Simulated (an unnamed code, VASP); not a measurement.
**One calculation of YbN, two programs**

Contents of INCAR:

```
  ALGO = Normal
  EDIFF = 1E-6
  ENCUT = 520
  GGA = CA
  ISIF = 2
  ISMEAR = 0
  LASPH = T
  LCHARG = F
  LDAU = T
  LDAUJ = 0 0
  LDAUL = 3 -1
  LDAUPRINT = 1
  LDAUTYPE = 2
  LDAUU = 2 0
  LMAXMIX = 6
  LNONCOLLINEAR = T
  LORBIT = 11
  LREAL = F
  LWAVE = F
  MAGMOM = 1.024 0.017 0.273 0 0 0
  NBANDS = 41
  NELM = 150
  PREC = Accurate
  SIGMA = 0.05
```

Contents of KPOINTS:

```
k-points
0
Gamma
  6 6 6
```

File POSCAR:

```
YbN
1.0
    2.9096680100      0.0000000000      0.0000000000
    0.0000000000      2.9096680100      0.0000000000
    0.0000000000      0.0000000000      2.9096680100
Yb N
1 1
Direct
    0.0000000000      0.0000000000      0.0000000000
    0.5000000000      0.5000000000      0.5000000000
```

File input.yaml:

```yaml
crystal:
  lattice:
    - [2.90966801, 0.0, 0.0]
    - [0.0, 2.90966801, 0.0]
    - [0.0, 0.0, 2.90966801]
  atoms:
    - { symbol: Yb, position: [0.0, 0.0, 0.0], spin: 1.06, spin_axis: [1.024, 0.017, 0.273] }
    - { symbol: "N", position: [0.5, 0.5, 0.5] }
hamiltonian:
  xc: lda
  pseudopotentials: { kind: paw }
  hubbard: { sites: [{ species: Yb, l: f, u_eff: 2.0 }] }
magnetization:
  noncollinear: true
  spin_orbit: false
kpoints:
  mp_grid: { grid: [6, 6, 6] }
scf:
  occupations: { method: gaussian, width: 0.05 }
output:
  forces: true
  stress: true
  eigenvalues: true
  write_density: true
  write_potential: true
  elf: true
  volumetric_format: npy
```

Alike in both runs: task single point; functional LDA; k mesh 6 × 6 × 6; occupations gaussian, width 0.05 eV; non-collinear spin; Hubbard terms Yb f U = 2.0 eV.

```csv
,VASP,unnamed code
version,VASP 6.6.1,unnamed code
potentials or method,"VASP PAW PBE potentials, release 64 (Yb, N)",unnamed-code PAW
plane-wave cutoff (eV),520,420
valence electrons in the cell,29,29
```

|  | VASP | unnamed code | unnamed code less VASP |
| --- | --- | --- | --- |
| gap on the k mesh at the Fermi level (eV) | none | none | - |
| pressure (GPa) | -4.1 | -2.9 | +1.15 |
| net moment per atom (μB) | 0.30 | 0.27 | -0.036 |
| size of the moment on the site where the two differ most (μB) | 0.39 | 0.35 | -0.044 |

VASP's potentials were made for PBE, not for LDA. LDA's correlation is that of Perdew and Zunger in VASP and of Perdew and Wang (1992) in the unnamed code. Site moments also hang on the region over which each program counts them. The programs project onto different local orbitals, so the same U acts differently, and such runs can settle in different states. A gap of «none» marks a metal or a gap that the smearing closes.

Spin-orbit coupling is off throughout. Noted on the unnamed code's run: the magnetic or orbital state may not be the lowest.

Run times:

|  | VASP | unnamed code |
| --- | --- | --- |
| wall time | not given | 15 s |
| run on | 1 core | 2 threads |
| processor | AMD EPYC 7R13 (Zen 3) | Intel Xeon 6975P-C (Granite Rapids) |
| launch command | `mpirun -np 1 vasp_ncl > vasp.out` | `dft run input.yaml --threads 2 --pin off --max-ram 5632MiB --backend cpu --events-out ev --progress --plain --runs-dir out` |

Each time is that of a single run on a host shared with other jobs, which can slow it. A time includes anything else that the run computed. The unnamed code was a development build. These times show the scale of the cost.
